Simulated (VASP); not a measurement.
A run of VASP 6.6.1:

The input INCAR:

```
PREC = Accurate ; ENCUT = 520
EDIFF = 1E-6 ; ISMEAR = 0
SIGMA = 0.02 ; LREAL = False
LASPH = True ; NELM = 80
ALGO = Normal ; ISIF = 2
LWAVE = False ; LCHARG = False
GGA = PS ; NBANDS = 16
```

KPOINTS

```
regular mesh
0
Gamma
  8 8 6
```

POSCAR

```
BP
1.0
    2.1583962207      2.1583962207      0.0000000000
   -2.2621087682      2.2621087682      0.0000000000
    0.0000000000      0.0000000000      4.5654919503
B P
2 2
Direct
    0.0000000000      0.0000000000      0.0023095247
    0.5000000000      0.5000000000      0.5023095247
    0.5000000000      0.0000000000      0.7476904753
    0.0000000000      0.5000000000      0.2476904753
```

Potentials or basis: VASP PAW PBE potentials, release 64 (B, P).

The run is started by

```sh
$ cat potpaw_PBE.64/B/POTCAR potpaw_PBE.64/P/POTCAR > POTCAR
$ mpirun -np 1 vasp_std > vasp.out
```

Hardware: 1 thread of Intel(R) Xeon(R) 6975P-C (Granite Rapids), on a shared host.

How long does it take, and how much memory?

Wall time 16 s on 1 thread of Intel(R) Xeon(R) 6975P-C (Granite Rapids), with other jobs on the host, peak memory 0.18 GiB. Counts: scf iterations 12, k points 100.
